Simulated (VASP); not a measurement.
Set up this calculation in VASP 6.6.1, as the native input.

```yaml
Task: single point
Functional: PBE
Potentials_or_basis: VASP PAW PBE potentials, release 64 (Al, N, F)
Cutoff: 520 eV
k_mesh: 1 × 1 × 1, shifted
Occupations: gaussian, width 0.01 eV
Spin: no spin polarisation
Dipole_correction: no
Mended: yes
Further_INCAR_settings: LREAL = Auto; ALGO = Normal; EDIFF = 1e-06; NBANDS = 87; ISYM = -1
```

The structure of Al16N15F (a cell with a defect) lies in POSCAR:

```
Al16N15F
1.0
    6.2595139128      0.0000000578      0.0000000000
   -3.1297570064      5.4208980350      0.0000000000
    0.0000000000      0.0000000000     10.0348065929
Al N F
16 15 1
Direct
    0.3349061810      0.1620142384      0.2565306529
    0.1748023120      0.3371207840      0.5027058667
    0.3390520305      0.1720921268      0.7548331183
    0.1728495680      0.3361518739      1.0053731961
    0.3376274499      0.6687899252      0.2569792817
    0.1572515287      0.8313963471      0.5137397820
    0.3392344633      0.6684587852      0.7553619385
    0.1730626063      0.8358548163      0.9994524126
    0.8385819437      0.1674214650      0.2505692484
    0.6705194901      0.3318096947      0.5066182881
    0.8426093044      0.1728511566      0.7534150658
    0.6680808363      0.3289589687      0.9971325032
    0.8256261759      0.6582671050      0.2187106817
    0.6837168286      0.8417972954      0.5092654288
    0.8442344793      0.6738348274      0.7489732471
    0.6694381705      0.8387132169      0.9976666900
    0.3372303271      0.1615761083      0.4467835291
    0.1746621791      0.3338064111      0.1949772501
    0.3349371560      0.1702714380      0.9433104933
    0.1743621256      0.3362305395      0.6928152725
    0.3409260830      0.6765044207      0.4474810746
    0.1669713880      0.8282602249      0.1924509065
    0.3353913539      0.6671972989      0.9440555677
    0.1832155353      0.8407217720      0.7040520761
    0.8397416480      0.1744977677      0.4411274632
    0.6644880386      0.3183353523      0.1847563550
    0.8413922505      0.1724953454      0.9411345345
    0.6729232801      0.3357498072      0.6956480506
    0.6690058298      0.8382279692      0.1864613935
    0.8351669012      0.6686447088      0.9446979618
    0.6720877566      0.8375540991      0.6985178391
    0.6792313273      0.5762258055      0.3821721280
```

These files were run (other wordings do the same):

INCAR

```
ALGO = Normal
EDIFF = 1E-6
ENCUT = 520
GGA = PE
GGA_COMPAT = False
ISIF = 2
ISMEAR = 0
ISYM = -1
LASPH = True
LCHARG = False
LREAL = Auto
LWAVE = False
NBANDS = 87
NELM = 120
PREC = Accurate
SIGMA = 0.01
```

KPOINTS

```
explicit points
1
Reciprocal
  0.25000000   0.25000000   0.25000000 1
```

Potentials or basis: VASP PAW PBE potentials, release 64 (Al, N, F).

Run with:

```bash
$ cat potpaw_PBE.64/Al/POTCAR potpaw_PBE.64/N/POTCAR potpaw_PBE.64/F/POTCAR > POTCAR
$ mpirun -np 1 vasp_std > vasp.out
```

Results of the run:

```yaml
Pressure: 2.4 GPa
Largest_force: 0.036 eV/Å
Band_gap_on_the_k_mesh: 2.40 eV
```

Wall time 81 s on 1 thread of Intel(R) Xeon(R) Platinum 8259CL CPU @ 2.50GHz (Skylake/Cascade Lake), with other jobs on the host, peak memory 0.41 GiB.
